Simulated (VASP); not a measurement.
# Ir (I4/mmm) in VASP: single point with PBEsol

Aim: the single point of Ir with PBEsol.

All numbers are computed with VASP 6.6.1; they aren't measurements. Logs are shortened: lines on timing, memory, paths and dates and some standing lists are left out, and cuts for length are marked.

### 1 The cell of the first run

Symmetry: I4/mmm, No. 139, tetragonal system. The conventional cell has a = 2.715 Å, b = 2.715 Å, c = 3.686 Å, α = 90.00°, β = 90.00°, γ = 90.00°. Within 3.5 Å of Ir (site symmetry 4/mmm) lie 12 Ir at 2.66 to 2.71 Å.

### 2 Single point, PBEsol (strain +0.000 along x and y, -0.040 along z)

Contents of INCAR:

```
ALGO = Normal ; EDIFF = 1E-6
ENCUT = 560 ; GGA = PS
GGA_COMPAT = F ; ISIF = 2
ISMEAR = 0 ; LASPH = T
LCHARG = T ; LELF = T
LREAL = F ; LVHAR = T
LWAVE = F ; NBANDS = 14
NELM = 120 ; PREC = Accurate
SIGMA = 0.15
```

Contents of KPOINTS:

```
k-points
0
Gamma
  22 22 22
```

Contents of POSCAR:

```
Ir
1.0
    0.0000000000      1.9197000000      1.8429120000
    1.9197000000      0.0000000000      1.8429120000
    1.9197000000      1.9197000000      0.0000000000
Ir
1
Direct
    0.0000000000      0.0000000000      0.0000000000
```

Potentials or basis: VASP PAW PBE potentials, release 64 (Ir_sv_GW).

Command:

```
$ cat potpaw_PBE.64/Ir_sv_GW/POTCAR > POTCAR
$ mpirun -np 1 vasp_std > vasp.out
```

OUTCAR:

```text
EDIFF = 1E-6
   ENCUT = 560
   GGA = PS
   ISIF = 2
   ISMEAR = 0
   LASPH = T
   LREAL = F
   NELM = 120
   PREC = Accurate

 ion  position               nearest neighbor table
   1  0.000  0.000  0.000-

  LATTYP: Found a body centered tetragonal cell.
 ALAT       =     2.7148657757
 C/A-ratio  =     1.3576450199

  Lattice vectors:

 A1 = (   0.0000000000,  -1.9197000000,  -1.8429120000)
 A2 = (   0.0000000000,   1.9197000000,  -1.8429120000)
 A3 = (   1.9197000000,   0.0000000000,   1.8429120000)

Analysis of symmetry for initial positions (statically):
=====================================================================
 Subroutine PRICEL returns:
 Original cell was already a primitive cell.

 Routine SETGRP: Setting up the symmetry group for a
 body centered tetragonal supercell.

 Subroutine GETGRP returns: Found 16 space group operations
 (whereof 16 operations were pure point group operations)
 out of a pool of 16 trial point group operations.

The static configuration has the point symmetry D_4h.

Analysis of symmetry for dynamics (positions and initial velocities):
=====================================================================
 Subroutine PRICEL returns:
 Original cell was already a primitive cell.

 Routine SETGRP: Setting up the symmetry group for a
 body centered tetragonal supercell.

 Subroutine GETGRP returns: Found 16 space group operations
 (whereof 16 operations were pure point group operations)
 out of a pool of 16 trial point group operations.

The dynamic configuration has the point symmetry D_4h.

 Subroutine INISYM returns: Found 16 space group operations
 (whereof 16 operations are pure point group operations),
 and found     1 'primitive' translations

----------------------------------------------------------------------------------------

                                     Primitive cell

  volume of cell :      13.5832

  direct lattice vectors                    reciprocal lattice vectors
     0.000000000  1.919700000  1.842912000    -0.260457363  0.260457363  0.271309753
     1.919700000  0.000000000  1.842912000     0.260457363 -0.260457363  0.271309753
     1.919700000  1.919700000  0.000000000     0.260457363  0.260457363 -0.271309753

  length of vectors
     2.661122457  2.661122457  2.714865776     0.457476839  0.457476839  0.457476839

  position of ions in fractional coordinates (direct lattice)
     0.000000000  0.000000000  0.000000000

  ion indices of the primitive-cell ions
   primitive index   ion index
                 1           1

----------------------------------------------------------------------------------------
[... 84 lines left out ...]
   EFERMI =   0.00;   METHOD = LEGACY
   ISMEAR =     0;   SIGMA  =   0.15  broadening in eV -4-tet -1-fermi 0-gaus
   EFERMI_NEDOS =   21; number of points for ismear=-14 and -15
   IALGO  =     38    algorithm
   IMIX   =      4    mixing-type and parameters
     AMIX     =   0.40;   BMIX     =  1.00
     AMIX_MAG =   1.60;   BMIX_MAG =  1.00
  volume/ion in A,a.u.               =      13.58        91.66
  Fermi-wavevector in a.u.,A,eV,Ry     =   1.764239  3.333928 42.348657  3.112538
  Thomas-Fermi vector in A             =   2.832256
   LORBIT       =      0    0 simple, 1 ext, 2 COOP (PROOUT), +10 PAW based schemes
   GGA     = PS    functional components
   LHFCALC =     F    Hartree Fock is set to
   AEXX    =    0.0000 exact exchange contribution
   IVDW    =     0    specifies the selected vdW correction
   LEPSILON=     F    determine dielectric tensor
   LRPA    =     F    only Hartree local field effects (RPA)
 non-spin polarized calculation
 Gauss-broadening in eV      SIGMA  =   0.15
  energy-cutoff  :      560.00
  volume of cell :       13.58
 maximum number of plane-waves:       428
 NGX is ok and might be reduce to    24

 number of electron      17.0000000 magnetization

 Free energy of the ion-electron system (eV)
  ---------------------------------------------------
  ext. energy  EPLUGINS =         0.00000000
  ---------------------------------------------------
  free energy    TOTEN  =       -10.36208935 eV

  energy without entropy =      -10.35086902  energy(sigma->0) =      -10.35647919

 E-fermi :  13.5107     XC(G=0): -14.9696

 val. band max:       13.5077802395   @ k =  -0.2273   0.1364   0.3636
 cond. band min:      13.5117256266   @ k =  -0.1818   0.1364   0.0909
 fundamental gap:      0.0039453871
 Fermi energy:        13.5106678746

 k-point     1 :       0.0000    0.0000    0.0000
  band No.  band energies     occupation
      1     -79.6013      2.00000
      2     -35.9523      2.00000
      3     -35.9523      2.00000
      4     -35.9143      2.00000
      5       1.9325      2.00000
      6       9.2308      2.00000
      7       9.2308      2.00000
      8       9.7760      2.00000
      9      11.9111      2.00000
     10      12.6403      2.00000
     11      27.0318      0.00000
     12      32.2796      0.00000
     13      32.2796      0.00000
     14      33.6999      0.00000
[... 377 lines left out ...]
      1     -79.5223      2.00000
      2     -36.8368      2.00000
      3     -36.1071      2.00000
      4     -36.0440      2.00000
      5       5.0634      2.00000
      6       9.0709      2.00000
      7       9.5146      2.00000
      8      12.1202      2.00000
      9      14.5368      0.00000
     10      14.8036      0.00000
     11      21.4249      0.00000
     12      26.9030      0.00000
     13      32.8550      0.00000
     14      33.0904      0.00000

 [... further k-points ...]

------------------------ aborting loop because EDIFF is reached ----------------------------------------

  FORCE on cell =-STRESS in cart. coord.  units (eV):
  Direction    XX          YY          ZZ          XY          YZ          ZX
  --------------------------------------------------------------------------------------
  -------------------------------------------------------------------------------------
  Total        0.6091256      0.6091256      2.0205992      0.0000000      0.0000000      0.0000000
  in kB       71.8482399     71.8482399    238.3358816      0.0000000      0.0000000      0.0000000
  external PRESSURE =     127.3441205 kB  Pullay stress =       0.0000000 kB

 VOLUME and BASIS-vectors are now :
 -----------------------------------------------------------------------------
  energy-cutoff  :      560.00
  volume of cell :       13.58
      direct lattice vectors                 reciprocal lattice vectors
     0.000000000  1.919700000  1.842912000    -0.260457363  0.260457363  0.271309753
     1.919700000  0.000000000  1.842912000     0.260457363 -0.260457363  0.271309753
     1.919700000  1.919700000  0.000000000     0.260457363  0.260457363 -0.271309753

 POSITION                                       TOTAL-FORCE (eV/Angst)
 -----------------------------------------------------------------------------------
      0.00000      0.00000      0.00000         0.000000      0.000000      0.000000
 -----------------------------------------------------------------------------------
    total drift:                                0.000000      0.000000      0.000000

  FREE ENERGIE OF THE ION-ELECTRON SYSTEM (eV)
  ---------------------------------------------------
  free  energy   TOTEN  =       -10.3620893487 eV

  energy  without entropy=      -10.3508690216  energy(sigma->0) =      -10.35647919
```

It took 3.1 min on 1 thread of Intel Xeon Platinum 8375C at 2.90GHz (Ice Lake), shared host; peak memory 0.31 GiB.

Results:

```
Free energy            : -10.3621 eV
Pressure               : 12.7 GPa
Band gap on the k mesh : zero (an odd number of electrons rules out a gap without spin polarisation)
```

Levels at points of the mesh, in eV from the Fermi level:
| k point | band 4 | band 5 | band 6 | band 7 | band 8 | band 9 | band 10 | band 11 | band 12 | band 13 |
| --- | --- | --- | --- | --- | --- | --- | --- | --- | --- | --- |
| (0.00, 0.00, 0.00) | -49.42 | -11.58 | -4.28 | -4.28 | -3.73 | -1.60 | -0.87 | 13.52 | 18.77 | 18.77 |
| (0.50, 0.00, 0.00) | -49.54 | -8.53 | -4.52 | -3.91 | -0.86 | 0.85 | 1.19 | 7.73 | 13.14 | 19.10 |
| (0.50, 0.50, 0.00) | -49.84 | -8.35 | -7.82 | 0.97 | 1.67 | 1.67 | 2.30 | 11.17 | 11.17 | 11.88 |
| (0.50, 0.00, 0.50) | -49.74 | -8.40 | -7.75 | 0.99 | 1.35 | 1.39 | 1.89 | 10.73 | 11.63 | 12.19 |

Caveat: the cell differs from its parent crystal (strain +0.000 along x and y, -0.040 along z); the stress differs along the axes, from 7 to 24 GPa; the PAW data sets were made with another functional, which shifts forces and pressure a little; spin-orbit coupling is left out, which moves the levels of the heavy elements.
